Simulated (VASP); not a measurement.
# AlNi (Pm-3m) in VASP: a series of runs, part 2 of 2

VASP 6.6.1.

## Step 4: Single point, PBE, collinear spin, ferromagnetic start

INCAR reads:

```
SYSTEM = AlNi
ALGO     = Normal         ! electronic algorithm
EDIFF    = 1E-6           ! SCF threshold, eV
ENCUT    = 600            ! plane-wave cutoff, eV
GGA      = PE             ! functional
GGA_COMPAT= .False.      
ISIF     = 2              ! what is computed and relaxed
ISMEAR   = -1             ! smearing method
ISPIN    = 2              ! spin polarisation
LASPH    = .True.         ! aspherical terms in the spheres
LCHARG   = .False.        ! write CHGCAR
LMAXMIX  = 4              ! l up to which the mixer works
LORBIT   = 11             ! projections on sites
LREAL    = .False.        ! projectors in reciprocal space
LWAVE    = .False.        ! write WAVECAR
MAGMOM   = 0 1.5          ! initial moments
NBANDS   = 18             ! bands
NELM     = 200            ! most SCF steps
PREC     = Accurate       ! precision mode
SIGMA    = 0.15           ! smearing width, eV
```

KPOINTS reads:

```
k-points
0
Gamma
  10 10 10
  0 0 0
```

POSCAR reads:

```
AlNi
1.0
    2.8810000000      0.0000000000      0.0000000000
    0.0000000000      2.8810000000      0.0000000000
    0.0000000000      0.0000000000      2.8810000000
Al Ni
1 1
Direct
    0.0000000000      0.0000000000      0.0000000000
    0.5000000000      0.5000000000      0.5000000000
```

Potentials or basis: VASP PAW PBE potentials, release 64 (Al, Ni).

On the command line:

```bash
$ cat potpaw_PBE.64/Al/POTCAR potpaw_PBE.64/Ni/POTCAR > POTCAR
$ mpirun -np 1 vasp_std > vasp.out
```

OUTCAR:

```text
SYSTEM = AlNi
   EDIFF = 1E-6
   ENCUT = 600
   GGA = PE
   ISIF = 2
   ISMEAR = -1
   ISPIN = 2
   LASPH = .True.
   LORBIT = 11
   LREAL = .False.
   NELM = 200
   PREC = Accurate

 ion  position               nearest neighbor table
   1  0.000  0.000  0.000-   2 2.50   2 2.50   2 2.50   2 2.50   2 2.50   2 2.50   2 2.50   2 2.50

   2  0.500  0.500  0.500-   1 2.50   1 2.50   1 2.50   1 2.50   1 2.50   1 2.50   1 2.50   1 2.50

  LATTYP: Found a simple cubic cell.
 ALAT       =     2.8810000000

  Lattice vectors:

 A1 = (   2.8810000000,   0.0000000000,   0.0000000000)
 A2 = (   0.0000000000,   2.8810000000,   0.0000000000)
 A3 = (   0.0000000000,   0.0000000000,   2.8810000000)

Analysis of symmetry for initial positions (statically):
=====================================================================
 Subroutine PRICEL returns:
 Original cell was already a primitive cell.

 Routine SETGRP: Setting up the symmetry group for a
 simple cubic supercell.

 Subroutine GETGRP returns: Found 48 space group operations
 (whereof 48 operations were pure point group operations)
 out of a pool of 48 trial point group operations.

The static configuration has the point symmetry O_h .

Analysis of symmetry for dynamics (positions and initial velocities):
=====================================================================
 Subroutine PRICEL returns:
 Original cell was already a primitive cell.

 Routine SETGRP: Setting up the symmetry group for a
 simple cubic supercell.

 Subroutine GETGRP returns: Found 48 space group operations
 (whereof 48 operations were pure point group operations)
 out of a pool of 48 trial point group operations.

The dynamic configuration has the point symmetry O_h .

Analysis of structural, dynamic, and magnetic symmetry:
=====================================================================
 Subroutine PRICEL returns:
 Original cell was already a primitive cell.

 Routine SETGRP: Setting up the symmetry group for a
 simple cubic supercell.

 Subroutine GETGRP returns: Found 48 space group operations
 (whereof 48 operations were pure point group operations)
 out of a pool of 48 trial point group operations.

[... 147 lines left out ...]

  energy without entropy =      -10.50874374  energy(sigma->0) =      -10.53877425

 E-fermi :  10.0538     XC(G=0): -12.0487

 val. band max:       10.0110474236   @ k =   0.4000   0.4000   0.2000
 cond. band min:      10.1048036583   @ k =   0.4000   0.3000   0.2000
 fundamental gap:      0.0937562347
 Fermi energy:        10.0538445879

 spin component 1

 k-point     1 :       0.0000    0.0000    0.0000
  band No.  band energies     occupation
      1      -1.1117      1.00000
      2       6.7911      1.00000
      3       6.7911      1.00000
      4       8.4742      0.99997
      5       8.4742      0.99997
      6       8.4742      0.99997
[... 493 lines left out ...]
     17      31.0592      0.00000
     18      35.3391      0.00000

 [... further k-points ...]

 spin component 2

 k-point     1 :       0.0000    0.0000    0.0000
  band No.  band energies     occupation
      1      -1.1118      1.00000
      2       6.7912      1.00000
      3       6.7912      1.00000
      4       8.4743      0.99997
      5       8.4743      0.99997
      6       8.4743      0.99997
[... 493 lines left out ...]
     17      31.0591      0.00000
     18      35.3390      0.00000

 [... further k-points ...]

------------------------ aborting loop because EDIFF is reached ----------------------------------------

  FORCE on cell =-STRESS in cart. coord.  units (eV):
  Direction    XX          YY          ZZ          XY          YZ          ZX
  --------------------------------------------------------------------------------------
  -------------------------------------------------------------------------------------
  Total        0.3196450      0.3196450      0.3196450      0.0000000      0.0000000      0.0000000
  in kB       21.4165088     21.4165088     21.4165088      0.0000000      0.0000000      0.0000000
  external PRESSURE =      21.4165088 kB  Pullay stress =       0.0000000 kB

 VOLUME and BASIS-vectors are now :
 -----------------------------------------------------------------------------
  energy-cutoff  :      600.00
  volume of cell :       23.91
      direct lattice vectors                 reciprocal lattice vectors
     2.881000000  0.000000000  0.000000000     0.347101701  0.000000000  0.000000000
     0.000000000  2.881000000  0.000000000     0.000000000  0.347101701  0.000000000
     0.000000000  0.000000000  2.881000000     0.000000000  0.000000000  0.347101701

 POSITION                                       TOTAL-FORCE (eV/Angst)
 -----------------------------------------------------------------------------------
      0.00000      0.00000      0.00000         0.000000      0.000000      0.000000
      1.44050      1.44050      1.44050         0.000000      0.000000      0.000000
 -----------------------------------------------------------------------------------
    total drift:                                0.000000      0.000000     -0.000000

  FREE ENERGIE OF THE ION-ELECTRON SYSTEM (eV)
  ---------------------------------------------------
  free  energy   TOTEN  =       -10.5688047594 eV

  energy  without entropy=      -10.5087437395  energy(sigma->0) =      -10.53877425

 total charge

# of ion       s       p       d       tot
------------------------------------------
    1        0.384   0.414   0.000   0.798
    2        0.474   0.517   8.472   9.464
--------------------------------------------------
tot          0.858   0.931   8.472  10.262

 magnetization (x)

# of ion       s       p       d       tot
------------------------------------------
    1        0.000   0.000   0.000   0.000
    2       -0.000  -0.000   0.000   0.000
--------------------------------------------------
tot          0.000  -0.000   0.000   0.000
```

stdout:

```text
POSCAR found type information on POSCAR AlNi
 POSCAR found :  2 types and       2 ions
 scaLAPACK will be used
 LDA part: xc-table for (Slater+PW92), standard interpolation
 POSCAR, INCAR and KPOINTS ok, starting setup
 FFT: planning ... GRIDC
 FFT: planning ... GRID_SOFT
 FFT: planning ... GRID
 WAVECAR not read
 entering main loop
```

It took 45 s on 1 thread of Intel Xeon 8481C, shared host; peak memory 0.18 GiB.

Results:

- Free energy: -10.5688 eV
- Pressure: 2.1 GPa
- Net moment: 0.00 μB per cell
- Valence electrons inside the program's atomic spheres: Al 0.80; Ni 9.46

Levels at points of the mesh, in eV from the Fermi level:
Spin up:
| k point | band 2 | band 3 | band 4 | band 5 | band 6 | band 7 | band 8 | band 9 | band 10 | band 11 |
| --- | --- | --- | --- | --- | --- | --- | --- | --- | --- | --- |
| (0.00, 0.00, 0.00) | -3.26 | -3.26 | -1.58 | -1.58 | -1.58 | 5.47 | 5.47 | 5.47 | 8.09 | 8.09 |
| (0.50, 0.00, 0.00) | -6.81 | -2.79 | -2.28 | -2.28 | -1.49 | -0.68 | 8.25 | 9.99 | 9.99 | 10.85 |
| (0.50, 0.50, 0.00) | -3.40 | -2.91 | -2.91 | -2.11 | -2.11 | -1.05 | 1.45 | 2.43 | 12.25 | 15.10 |
| (0.50, 0.50, 0.50) | -4.13 | -4.13 | -1.02 | -1.02 | 1.98 | 1.98 | 1.98 | 3.66 | 4.41 | 4.41 |
Spin down:
```csv
k point,band 4,band 5,band 6,band 7,band 8,band 9
"(0.00, 0.00, 0.00)",-1.58,-1.58,-1.58,5.47,5.47,5.47
"(0.50, 0.00, 0.00)",-2.28,-2.28,-1.49,-0.68,8.25,9.99
"(0.50, 0.50, 0.00)",-2.91,-2.11,-2.11,-1.05,1.45,2.43
"(0.50, 0.50, 0.50)",-1.02,-1.02,1.98,1.98,1.98,3.66
```

Caveat: the moments typed at the start vanished in this run.
